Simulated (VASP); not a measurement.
Pd:

```
Pd
1.0
     0.00000    1.95000    1.95000
     1.95000    0.00000    1.95000
     1.95000    1.95000    0.00000
Pd
1
Direct
  0.00000 0.00000 0.00000
```

* Program: VASP 6.6.1
* Task: relaxation of cell and atoms
* Functional: PBEsol
* Potentials or basis: VASP PAW PBE potentials, release 64 (Pd)
* Cutoff: 500 eV
* k mesh: 12 × 12 × 12
* Occupations: gaussian, width 0.1 eV
* Spin: no spin polarisation

At the start: pressure -4.2 GPa; volume 14.83 Å³/atom.

Where does the relaxation end?

Over 6 steps the energy falls by 4.4 meV/atom and the volume is 14.50 Å³/atom (-2.2 %); space group Fm-3m (No. 225, to 0.1 Å) before and after.

The path:
| step | energy change (eV) | largest force (eV/Å) | pressure (GPa) | volume (Å³) |
| --- | --- | --- | --- | --- |
| 1 | 0.0000 | 0.0000 | -4.23 | 14.83 |
| 2 | 0.0075 | 0.0000 | 7.92 | 14.01 |
| 3 | -0.0044 | 0.0000 | -0.04 | 14.51 |
| 4 | -0.0044 | 0.0000 | 0.05 | 14.50 |
| 5 | -0.0044 | 0.0000 | -0.07 | 14.51 |
| 6 | -0.0044 | 0.0000 | 0.01 | 14.50 |

Final structure:
```
Pd
1.0
     0.00000    1.93565    1.93565
     1.93565    0.00000    1.93565
     1.93565    1.93565    0.00000
Pd
1
Cartesian
  1.9356 0.0000 1.9356
```

Caveat: the PAW data sets were made with another functional, which shifts forces and pressure a little.

Run time: the PBEsol cell relaxation behind this needed 36 s (wall time) on one MPI rank of Intel Xeon 8481C. Launch command: `mpirun -np 1 vasp_std > vasp.out`. The host was shared, so the time is rough.
